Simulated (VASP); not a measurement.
Set up this calculation in VASP 6.6.1, as the native input.

```
Task                   : single point
Functional             : PBE
Potentials or basis    : VASP PAW PBE potentials, release 64 (Mg_sv, O)
Cutoff                 : 840 eV
k mesh                 : 10 × 10 × 10
Occupations            : gaussian, width 0.02 eV
Spin                   : no spin polarisation
Dipole correction      : no
Further INCAR settings : ALGO = Normal; EDIFF = 1e-06; NBANDS = 15
```

The structure of MgO lies in POSCAR:

```
MgO
1.0
    0.0000000000      2.0780359690      2.0780359690
    2.0780359690      0.0000000000      2.0780359690
    2.0780359690      2.0780359690      0.0000000000
Mg O
1 1
Direct
    0.0000000000      0.0000000000      0.0000000000
    0.5000000000      0.5000000000      0.5000000000
```

One way to write it, as run:

INCAR

```
SYSTEM = MgO
  PREC = Accurate
  ENCUT = 840
  EDIFF = 1E-6
  ISMEAR = 0
  SIGMA = 0.02
  LREAL = .False.
  LASPH = .True.
  NELM = 120
  ALGO = Normal
  ISIF = 2
  LWAVE = .False.
  LCHARG = .False.
  GGA = PE
  NBANDS = 15
  GGA_COMPAT = .False.
```

KPOINTS

```
Automatic mesh
0
Gamma
  10 10 10
  0 0 0
```

Potentials or basis: VASP PAW PBE potentials, release 64 (Mg_sv, O).

Run with:

```bash
$ cat potpaw_PBE.64/Mg_sv/POTCAR potpaw_PBE.64/O/POTCAR > POTCAR
$ mpirun -np 1 vasp_std > vasp.out
```

Results of the run:

```json
{"Pressure": "12.2 GPa", "Band gap on the k mesh": "5.14 eV"}
```

Caveat: the cell stands under pressure.

It took 24 s on 1 thread of AMD EPYC 7R13 Processor (Zen 3) (shared host), peak memory 0.13 GiB.
